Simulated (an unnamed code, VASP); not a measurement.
# Ge2Sb2Te5 in VASP and in the unnamed code

File INCAR:

```
  ALGO = Normal
  EDIFF = 1E-7
  ENCUT = 520
  GGA = PE
  ISIF = 2
  ISMEAR = 0
  LASPH = T
  LCHARG = T
  LELF = T
  LREAL = F
  LVHAR = T
  LWAVE = F
  NBANDS = 44
  NELM = 60
  PREC = Accurate
  SIGMA = 0.03
```

Contents of KPOINTS:

```
k-points
0
Gamma
  12 12 2
```

POSCAR

```
Ge2Sb2Te5
1.0
    4.0232413108      0.0000000000      0.0000000000
   -2.0116206554      3.4842291807      0.0000000000
    0.0000000000      0.0000000000     17.0653299817
Ge Sb Te
2 2 5
Direct
    0.0000000000      0.0000000000      0.3314713560
    0.0000000000      0.0000000000      0.6685286440
    0.3333333333      0.6666666667      0.1121550832
    0.6666666667      0.3333333333      0.8878449168
    0.0000000000      0.0000000000      0.0000000000
    0.3333333333      0.6666666667      0.7913602895
    0.6666666667      0.3333333333      0.2086397105
    0.3333333333      0.6666666667      0.4097504733
    0.6666666667      0.3333333333      0.5902495267
```

Input for the unnamed code:

```yaml
crystal:
  lattice:
    - [4.0232413108, 0.0, 0.0]
    - [-2.0116206554, 3.4842291807, 0.0]
    - [0.0, 0.0, 17.0653299817]
  atoms:
    - { symbol: Ge, position: [0.0, 0.0, 0.331471356] }
    - { symbol: Ge, position: [0.0, 0.0, 0.668528644] }
    - { symbol: Sb, position: [0.3333333333, 0.6666666667, 0.1121550832] }
    - { symbol: Sb, position: [0.6666666667, 0.3333333333, 0.8878449168] }
    - { symbol: Te, position: [0.0, 0.0, 0.0] }
    - { symbol: Te, position: [0.3333333333, 0.6666666667, 0.7913602895] }
    - { symbol: Te, position: [0.6666666667, 0.3333333333, 0.2086397105] }
    - { symbol: Te, position: [0.3333333333, 0.6666666667, 0.4097504733] }
    - { symbol: Te, position: [0.6666666667, 0.3333333333, 0.5902495267] }
basis:
  ecutwfc: 420
kpoints:
  mp_grid: { grid: [12, 12, 2] }
hamiltonian:
  xc: pbe
  pseudopotentials: { kind: paw, paw: { folder: soft_1 } }
scf:
  occupations: { method: gaussian, width: 0.03 }
output:
  forces: true
  stress: true
  eigenvalues: true
```

Alike in both runs: task single point; functional PBE; k mesh 12 × 12 × 2; occupations gaussian, width 0.03 eV; no spin polarisation.

```csv
,VASP,unnamed code
version,VASP 6.6.1,unnamed code
potentials or method,"VASP PAW PBE potentials, release 64 (Ge_d, Sb, Te)","scalar-relativistic, plane waves, PAW"
plane-wave cutoff (eV),520,420
valence electrons in the cell,68,138
```

VASP gave:

| Quantity | Value |
| --- | --- |
| gap on the k mesh at the Fermi level (eV) | none |
| pressure (GPa) | 11.9 |
| traceless stress, the component that is largest in VASP (GPa) | -0.37 |
| rms of the force components (eV/Å) | 0.581 |

**Question.** What did the unnamed code give for the same quantities?

**Answer.** gap on the k mesh at the Fermi level (eV): none; pressure (GPa): 11.8; traceless stress, the component that is largest in VASP (GPa): -0.38; rms of the force components (eV/Å): 0.564.

Atom by atom the forces differ by 0.019 eV/Å (rms over components). A gap of «none» marks a metal or a gap that the smearing closes. The functional is the same, so the differences come from potentials, cutoffs and numerics. VASP's potentials hold 68 valence electrons a cell and the unnamed code's 138, so a difference there can come from the potentials and not from the codes.

Neither program's run includes spin-orbit coupling.

How long it took:

- unnamed code: 38 s of wall time on 2 threads of an Arm Neoverse N1, started by `dft run input.yaml --threads 2 --pin off --max-ram 4096MiB --backend cpu --events-out ev --progress --plain --runs-dir out`.

Each time is that of a single run on a host shared with other jobs, which can slow it. A time includes anything else that the run computed. The unnamed code was a development build.
